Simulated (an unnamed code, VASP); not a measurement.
# Two plane-wave programs on ZrS2

```
CELL_PARAMETERS angstrom
7.11327 0.00000 0.00000
0.00000 7.11327 0.00000
0.00000 0.00000 4.76222
ATOMIC_POSITIONS crystal
Zr 0.50000 0.50000 0.50000
Zr 0.00000 0.50000 0.00000
Zr 0.50000 0.00000 0.00000
S 0.28695 0.28695 0.00000
S 0.28695 0.71305 0.00000
S 0.00000 0.50000 0.50000
S 0.71305 0.71305 0.00000
S 0.71305 0.28695 0.00000
S 0.50000 0.00000 0.50000
```

Alike in both runs: task single point; functional PBE; k mesh 6 × 6 × 8; occupations gaussian, width 0.01 eV; no spin polarisation.

|  | VASP | unnamed code |
| --- | --- | --- |
| version | VASP 6.6.1 | unnamed code |
| potentials or method | VASP PAW PBE potentials, release 64 (Zr_sv, S) | scalar-relativistic, plane waves, PAW |
| plane-wave cutoff (eV) | 500 | 420 |
| valence electrons in the cell | 72 | 72 |

```csv
,VASP,unnamed code,unnamed code less VASP
gap on the k mesh at the Fermi level (eV),0.13,0.12,-0.002
pressure (GPa),0.0,0.0,+0.04
```

The functional is the same, so the differences come from potentials, cutoffs and numerics.

Time and hardware:

|  | VASP | unnamed code |
| --- | --- | --- |
| wall time | not given | 73 s |
| run on | 1 core | 1 thread |
| processor | Intel Xeon 8259CL | Arm Neoverse N1 |
| launch command | `mpirun -np 1 vasp_std > vasp.out` | `dft run input.yaml --threads 1 --pin off --max-ram 2560MiB --backend cpu --events-out ev --progress --plain --runs-dir out` |

Each time is that of a single run on a host shared with other jobs, which can slow it. A time includes anything else that the run computed. The unnamed code was a development build. These times show the scale of the cost.
